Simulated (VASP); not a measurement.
# SiC (P6_3mc) in VASP: further runs, part 2 of 2

VASP 6.6.1.

### 3 Single point, r2SCAN

The input, POSCAR:

```
SiC
1.0
    3.0753562516      0.0000000000      0.0000000000
   -1.5376781258      2.6633366395      0.0000000000
    0.0000000000      0.0000000000      5.0481081077
Si C
2 2
Direct
    0.3333333333      0.6666666667     -0.0004084095
    0.6666666667      0.3333333333      0.4995915905
    0.3333333333      0.6666666667      0.3754084095
    0.6666666667      0.3333333333      0.8754084095
```

The input, INCAR.step1:

```
SYSTEM = SiC
PREC     = Accurate       ! precision mode
ENCUT    = 660            ! plane-wave cutoff, eV
ISMEAR   = 0              ! smearing method
SIGMA    = 0.01           ! smearing width, eV
LREAL    = .False.        ! projectors in reciprocal space
LASPH    = .True.         ! aspherical terms in the spheres
NELM     = 120            ! most SCF steps
NBANDS   = 16             ! bands
GGA      = PE             ! functional
ALGO     = Normal         ! electronic algorithm
EDIFF    = 1E-5           ! SCF threshold, eV
LWAVE    = .True.         ! write WAVECAR
LCHARG   = .False.        ! write CHGCAR
GGA_COMPAT= .False.
```

The input, INCAR.step2:

```
SYSTEM = SiC
PREC     = Accurate       ! precision mode
ENCUT    = 660            ! plane-wave cutoff, eV
EDIFF    = 1E-6           ! SCF threshold, eV
ISMEAR   = 0              ! smearing method
SIGMA    = 0.01           ! smearing width, eV
LREAL    = .False.        ! projectors in reciprocal space
LASPH    = .True.         ! aspherical terms in the spheres
NELM     = 120            ! most SCF steps
ALGO     = Normal         ! electronic algorithm
ISIF     = 2              ! what is computed and relaxed
LWAVE    = .False.        ! write WAVECAR
LCHARG   = .False.        ! write CHGCAR
METAGGA  = R2SCAN         ! meta-GGA
LMIXTAU  = .True.       
NBANDS   = 16             ! bands
ISTART   = 1            
GGA_COMPAT= .False.
```

The input, KPOINTS:

```
Automatic mesh
0
Gamma
  6 6 2
  0 0 0
```

Potentials or basis: VASP PAW PBE potentials, release 64 (Si, C).

The run is started by

```bash
> cat potpaw_PBE.64/Si/POTCAR potpaw_PBE.64/C/POTCAR > POTCAR
> cp INCAR.step1 INCAR
> mpirun -np 1 vasp_std > vasp.out
> cp INCAR.step2 INCAR
> mpirun -np 1 vasp_std > vasp.out
```

OUTCAR:

```text
SYSTEM = SiC
   PREC = Accurate
   ENCUT = 660
   EDIFF = 1E-6
   ISMEAR = 0
   LREAL = .False.
   LASPH = .True.
   NELM = 120
   ISIF = 2
   METAGGA = R2SCAN
   ISTART = 1

 ion  position               nearest neighbor table
   1  0.333  0.667  1.000-   4 1.88   4 1.88   4 1.88   3 1.90   2 3.09   2 3.09   2 3.09   2 3.09
                             2 3.09   2 3.09
   2  0.667  0.333  0.500-   3 1.88   3 1.88   3 1.88   4 1.90   1 3.09   1 3.09   1 3.09   1 3.09
                             1 3.09   1 3.09
   3  0.333  0.667  0.375-   2 1.88   2 1.88   2 1.88   1 1.90
   4  0.667  0.333  0.875-   1 1.88   1 1.88   1 1.88   2 1.90

  LATTYP: Found a hexagonal cell.
 ALAT       =     3.0753562516
 C/A-ratio  =     1.6414710020

  Lattice vectors:

 A1 = (   3.0753562516,   0.0000000000,   0.0000000000)
 A2 = (  -1.5376781258,   2.6633366395,   0.0000000000)
 A3 = (   0.0000000000,   0.0000000000,   5.0481081077)

Analysis of symmetry for initial positions (statically):
=====================================================================
 Subroutine PRICEL returns:
 Original cell was already a primitive cell.

 Routine SETGRP: Setting up the symmetry group for a
 hexagonal supercell.

 Subroutine GETGRP returns: Found 12 space group operations
 (whereof  6 operations were pure point group operations)
 out of a pool of 24 trial point group operations.

The static configuration has the point symmetry C_3v.
 The point group associated with its full space group is C_6v.

Analysis of symmetry for dynamics (positions and initial velocities):
=====================================================================
 Subroutine PRICEL returns:
 Original cell was already a primitive cell.

 Routine SETGRP: Setting up the symmetry group for a
 hexagonal supercell.

 Subroutine GETGRP returns: Found 12 space group operations
 (whereof  6 operations were pure point group operations)
 out of a pool of 24 trial point group operations.

The dynamic configuration has the point symmetry C_3v.
 The point group associated with its full space group is C_6v.

 Subroutine INISYM returns: Found 12 space group operations
 (whereof  6 operations are pure point group operations),
 and found     1 'primitive' translations

----------------------------------------------------------------------------------------

                                     Primitive cell

  volume of cell :      41.3476

  direct lattice vectors                    reciprocal lattice vectors
     3.075356252  0.000000000  0.000000000     0.325165580  0.187734435  0.000000000
    -1.537678126  2.663336640  0.000000000     0.000000000  0.375468871  0.000000000
     0.000000000  0.000000000  5.048108108     0.000000000  0.000000000  0.198094014

  length of vectors
     3.075356252  3.075356252  5.048108108     0.375468871  0.375468871  0.198094014

  position of ions in fractional coordinates (direct lattice)
     0.333333333  0.666666667  0.999591591
     0.666666667  0.333333333  0.499591591
     0.333333333  0.666666667  0.375408409
     0.666666667  0.333333333  0.875408409
[... 37 lines left out ...]
  0.166667  0.000000  0.000000      6.000000
  0.333333  0.000000  0.000000      6.000000
  0.500000  0.000000  0.000000      3.000000
  0.166667  0.166667  0.000000      6.000000
  0.333333  0.166667  0.000000     12.000000
  0.333333  0.333333  0.000000      2.000000
  0.000000  0.000000  0.500000      1.000000
  0.166667  0.000000  0.500000      6.000000
  0.333333  0.000000  0.500000      6.000000
  0.500000  0.000000  0.500000      3.000000
  0.166667  0.166667  0.500000      6.000000
  0.333333  0.166667  0.500000     12.000000
  0.333333  0.333333  0.500000      2.000000
   k-points           NKPTS =     14   k-points in BZ     NKDIM =     14   number of bands    NBANDS=     16
   number of dos      NEDOS =    301   number of ions     NIONS =      4
   total plane-waves  NPLWV =  32928
   dimension x,y,z NGX =    28 NGY =   28 NGZ =   42
   dimension x,y,z NGXF=    56 NGYF=   56 NGZF=   84
   ions per type =               2   2
   NGX,Y,Z   is equivalent  to a cutoff of  15.14, 15.14, 13.83 a.u.
   NGXF,Y,Z  is equivalent  to a cutoff of  30.27, 30.27, 27.66 a.u.
 SYSTEM =  SiC
   PREC   = accura    normal or accurate (medium, high low for compatibility)
   ISTART =      1    job   : 0-new  1-cont  2-samecut
   ICHARG =      0    charge: 1-file 2-atom 10-const
   ISPIN  =      1    spin polarized calculation?
   LNONCOLLINEAR =      F non collinear calculations
   LSORBIT =      F    spin-orbit coupling
   LASPH  =      T    aspherical Exc in radial PAW
   ENCUT  =  660.0 eV  48.51 Ry    6.96 a.u.   6.44  6.44 10.57*2*pi/ulx,y,z
   NELM   =    120;   NELMIN=  2; NELMDL=  0     # of ELM steps
   EDIFF  = 0.1E-05   stopping-criterion for ELM
   LREAL  =      F    real-space projection
   EDIFFG = 0.1E-04   stopping-criterion for IOM
   NSW    =      0    number of steps for IOM
   IBRION =     -1    ionic relax: 0-MD 1-quasi-New 2-CG
   NFREE  =      0    steps in history (QN), initial steepest desc. (CG)
   ISIF   =      2    stress and relaxation
   ISYM   =      2    0-nonsym 1-usesym 2-fastsym
   POTIM  = 0.5000    time-step for ionic-motion
   TEBEG  =    0.0;   TEEND  =   0.0 temperature during run
   PSTRESS=    0.0 pullay stress
   NELECT =      16.0000    total number of electrons
   NUPDOWN=      -1.0000    fix difference up-down
   EMIN   =  10.00;   EMAX   =-10.00  energy-range for DOS
   EFERMI =   0.00;   METHOD = LEGACY
   ISMEAR =     0;   SIGMA  =   0.01  broadening in eV -4-tet -1-fermi 0-gaus
   EFERMI_NEDOS =   21; number of points for ismear=-14 and -15
   IALGO  =     38    algorithm
   IMIX   =      4    mixing-type and parameters
     AMIX     =   0.40;   BMIX     =  1.00
     AMIX_MAG =   1.60;   BMIX_MAG =  1.00
  volume/ion in A,a.u.               =      10.34        69.76
  Fermi-wavevector in a.u.,A,eV,Ry     =   1.192975  2.254396 19.363676  1.423190
  Thomas-Fermi vector in A             =   2.329001
   LORBIT       =      0    0 simple, 1 ext, 2 COOP (PROOUT), +10 PAW based schemes
   METAGGA = R2SCAN    functional components
   LHFCALC =     F    Hartree Fock is set to
   AEXX    =    0.0000 exact exchange contribution
   IVDW    =     0    specifies the selected vdW correction
   LEPSILON=     F    determine dielectric tensor
   LRPA    =     F    only Hartree local field effects (RPA)
 non-spin polarized calculation
 Gauss-broadening in eV      SIGMA  =   0.01
  energy-cutoff  :      660.00
  volume of cell :       41.35
 maximum number of plane-waves:      1617
 NGX is ok and might be reduce to    28
   NGX = 13   NGY = 13   NGZ = 21

 number of electron      16.0000000 magnetization

 Free energy of the ion-electron system (eV)
  ---------------------------------------------------
  ext. energy  EPLUGINS =         0.00000000
  ---------------------------------------------------
  free energy    TOTEN  =       -38.64203721 eV

  energy without entropy =      -38.64203721  energy(sigma->0) =      -38.64203721

 E-fermi :   8.2821     XC(G=0): -11.9276

 val. band max:        8.1467519738   @ k =   0.0000   0.0000   0.0000
 cond. band min:      10.8040777786   @ k =   0.3333   0.3333   0.0000
 fundamental gap:      2.6573258048
 Fermi energy:         8.2821277252

 k-point     1 :       0.0000    0.0000    0.0000
  band No.  band energies     occupation
      1      -8.2079      2.00000
      2      -4.5792      2.00000
      3      -0.8478      2.00000
      4       6.7609      2.00000
      5       6.7609      2.00000
      6       8.0321      2.00000
[... 243 lines left out ...]
      3       0.1551      2.00000
      4       0.1551      2.00000
      5       2.3201      2.00000
      6       2.3201      2.00000
[... 8 lines left out ...]
     15      20.5379      0.00000
     16      20.5379      0.00000

------------------------ aborting loop because EDIFF is reached ----------------------------------------

  FORCE on cell =-STRESS in cart. coord.  units (eV):
  Direction    XX          YY          ZZ          XY          YZ          ZX
  --------------------------------------------------------------------------------------
  -------------------------------------------------------------------------------------
  Total       -0.1464187     -0.1464187      0.0559581      0.0000000      0.0000000     -0.0000000
  in kB       -5.6735769     -5.6735769      2.1683219      0.0000000      0.0000000     -0.0000000
  external PRESSURE =      -3.0596106 kB  Pullay stress =       0.0000000 kB

 VOLUME and BASIS-vectors are now :
 -----------------------------------------------------------------------------
  energy-cutoff  :      660.00
  volume of cell :       41.35
      direct lattice vectors                 reciprocal lattice vectors
     3.075356252  0.000000000  0.000000000     0.325165580  0.187734435  0.000000000
    -1.537678126  2.663336640  0.000000000     0.000000000  0.375468871  0.000000000
     0.000000000  0.000000000  5.048108108     0.000000000  0.000000000  0.198094014

 POSITION                                       TOTAL-FORCE (eV/Angst)
 -----------------------------------------------------------------------------------
     -0.00000      1.77556      5.04605         0.000000      0.000000     -0.032761
      1.53768      0.88778      2.52199        -0.000000     -0.000000     -0.032761
     -0.00000      1.77556      1.89510         0.000000     -0.000000      0.032761
      1.53768      0.88778      4.41916        -0.000000     -0.000000      0.032761
 -----------------------------------------------------------------------------------
    total drift:                               -0.000000      0.000000     -0.000656

  FREE ENERGIE OF THE ION-ELECTRON SYSTEM (eV)
  ---------------------------------------------------
  free  energy   TOTEN  =       -38.6420372098 eV

  energy  without entropy=      -38.6420372098  energy(sigma->0) =      -38.64203721
```

It took 32 s on 1 thread of Intel Xeon Platinum 8559C (Emerald Rapids), shared host; peak memory 0.18 GiB.

Results:

```
Free energy            : -38.6420 eV
Pressure               : -0.3 GPa
Largest force          : 0.033 eV/Å
Band gap on the k mesh : 2.66 eV, indirect (least direct gap 4.48 eV)
```

Forces in eV/Å, atoms in the order of the input:
```
Si   0.000  0.000 -0.033
Si   0.000  0.000 -0.033
C    0.000  0.000  0.033
C    0.000  0.000  0.033
```

Stress tensor (GPa, compression positive):
```
-0.57  0.00  0.00
 0.00 -0.57  0.00
 0.00  0.00  0.22
```

Caveat: the k points lie up to 0.62 Å⁻¹ apart; the PAW data sets were made with another functional, which shifts forces and pressure a little. r2SCAN opens gaps a little over a GGA but as a rule still falls short of measured ones.

### 4 Single point, HSE06

POSCAR is that of step 3.

The input, INCAR.step1:

```
SYSTEM = SiC
ALGO = Normal
EDIFF = 1E-5
ENCUT = 520
GGA = PE
GGA_COMPAT = .False.
ISIF = 2
ISMEAR = 0
LASPH = .True.
LREAL = .False.
LWAVE = .True.
NBANDS = 16
NELM = 120
PREC = Accurate
SIGMA = 0.01
```

The input, INCAR.step2:

```
SYSTEM = SiC
ALGO = Normal
EDIFF = 1E-6
ENCUT = 520
GGA = PE
GGA_COMPAT = .False.
HFSCREEN = 0.2079
ISIF = 2
ISMEAR = 0
ISTART = 1
LASPH = .True.
LCHARG = .True.
LELF = .True.
LHFCALC = .True.
LREAL = .False.
LVHAR = .True.
LWAVE = .False.
NBANDS = 16
NELM = 120
PREC = Accurate
PRECFOCK = Normal
SIGMA = 0.01
```

The input, KPOINTS:

```
k-points
0
Gamma
  6 6 2
  0 0 0
```

The run is started by

```bash
> cat potpaw_PBE.64/Si/POTCAR potpaw_PBE.64/C/POTCAR > POTCAR
> cp INCAR.step1 INCAR
> mpirun -np 1 vasp_std > vasp.out
> cp INCAR.step2 INCAR
> mpirun -np 1 vasp_std > vasp.out
```

It took 5.8 min on 1 thread of Intel Xeon Platinum 8559C (Emerald Rapids), shared host; peak memory 0.25 GiB.

Results (log left out):

```yaml
Free_energy: -34.8411 eV
Pressure: -1.5 GPa
Largest_force: 0.045 eV/Å
Band_gap_on_the_k_mesh: 3.17 eV, indirect (least direct gap 5.07 eV)
```

Forces in eV/Å, atoms in the order of the input:
```
Si   0.000  0.000 -0.045
Si   0.000  0.000 -0.045
C    0.000  0.000  0.045
C    0.000  0.000  0.045
```

Stress tensor (GPa, compression positive):
```
-1.62  0.00  0.00
 0.00 -1.62  0.00
 0.00  0.00 -1.30
```

Levels at points of the mesh, in eV from the valence-band top:
```
           k point  band 4  band 5  band 6  band 7  band 8  band 9  band 10  band 11  band 12  band 13
(0.00, 0.00, 0.00)   -1.46   -1.46   -0.12    0.00    0.00    5.97     7.48     7.89     7.89     9.07
(0.50, 0.00, 0.00)   -6.92   -5.94   -3.65   -3.51   -1.33    3.74     5.26     8.12     8.37    11.54
(0.00, 0.00, 0.50)   -4.87   -0.79   -0.79   -0.79   -0.79    7.12     7.12     8.62     8.62     8.62
(0.50, 0.00, 0.50)   -9.06   -2.69   -2.69   -2.56   -2.56    4.28     4.28     6.38     6.38    11.88
```

Caveat: the k points lie up to 0.62 Å⁻¹ apart; the PAW data sets were made with another functional, which shifts forces and pressure a little.

### 5 Overview

```tsv
level	k mesh	cutoff (eV)	grid for exact exchange (PRECFOCK)	screening parameter	gap on the mesh (eV)	pressure (GPa)	largest force (eV/Å)
PBE	6 × 6 × 4	600	-	-	2.27	3.3	-
r2SCAN	6 × 6 × 2	660	-	-	2.66	-0.3	0.03
HSE06	6 × 6 × 2	520	Normal	0.2079 1/Å	3.17	-1.5	0.05
```

Alike in all rows: task single point; potentials or basis VASP PAW PBE potentials, release 64 (Si, C); no spin polarisation; cell as given; smearing gaussian 0.01 eV.

Caveats: some runs use coarse meshes; the PAW data sets were made with another functional, which shifts forces and pressure a little (some runs).

Absolute energies hang on the potentials; compare differences alone.
